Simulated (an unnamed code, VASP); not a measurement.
# One calculation of Cu, two programs

File INCAR:

```
ALGO     = Normal         # electronic algorithm
EDIFF    = 1E-6           # SCF threshold, eV
ENCUT    = 820            # plane-wave cutoff, eV
GGA      = PS             # functional
GGA_COMPAT= False        
ISIF     = 2              # what is computed and relaxed
ISMEAR   = 0              # smearing method
LASPH    = True           # aspherical terms in the spheres
LCHARG   = False          # write CHGCAR
LREAL    = False          # projectors in reciprocal space
LWAVE    = False          # write WAVECAR
NBANDS   = 16             # bands
NELM     = 120            # most SCF steps
PREC     = Accurate       # precision mode
SIGMA    = 0.15           # smearing width, eV
```

KPOINTS

```
k-points
0
Gamma
  24 24 24
```

POSCAR

```
Cu
1.0
   -1.4211514202      1.4211514202      1.3760814500
    1.4211514202     -1.4211514202      1.3760814500
    1.4211514202      1.4211514202     -1.3760814500
Cu
1
Direct
    0.0000000000      0.0000000000      0.0000000000
```

Input for the unnamed code:

```yaml
crystal:
  lattice:
    - [-1.4211514202, 1.4211514202, 1.37608145]
    - [1.4211514202, -1.4211514202, 1.37608145]
    - [1.4211514202, 1.4211514202, -1.37608145]
  atoms:
    - { symbol: Cu, position: [0.0, 0.0, 0.0] }
basis:
  ecutwfc: 420
kpoints:
  mp_grid: { grid: [24, 24, 24] }
hamiltonian:
  xc: pbesol
scf:
  occupations: { method: gaussian, width: 0.15 }
output:
  forces: true
  stress: true
  eigenvalues: true
```

Change from the starting cell: strain -0.015 along x and y, +0.000 along z, atoms carried along.

Alike in both runs: task single point; functional PBEsol; k mesh 24 × 24 × 24; occupations gaussian, width 0.15 eV; no spin polarisation.

|  | VASP | unnamed code |
| --- | --- | --- |
| version | VASP 6.6.1 | unnamed code |
| potentials or method | VASP PAW PBE potentials, release 64 (Cu_sv_GW) | scalar-relativistic, plane waves, PAW |
| plane-wave cutoff (eV) | 820 | 420 |
| valence electrons in the cell | 19 | 19 |

```tsv
	VASP	unnamed code	unnamed code less VASP
gap on the k mesh at the Fermi level (eV)	none	none	-
pressure (GPa)	2.9	3.7	+0.76
```

VASP's potentials were made for PBE, not for PBEsol. A gap of «none» marks a metal or a gap that the smearing closes. The functional is the same, so the differences come from potentials, cutoffs and numerics.

How long it took:

- unnamed code: 21 s of wall time on 1 thread of an Intel Xeon at 2.5 GHz (Skylake/Cascade Lake), started by `dft run input.yaml --threads 1 --pin off --max-ram 2560MiB --backend cpu --events-out ev --progress --plain --runs-dir out`.

Each run was timed once on a shared host, so it is rough. A run may also have computed things that aren't shown. The unnamed code was a development build.
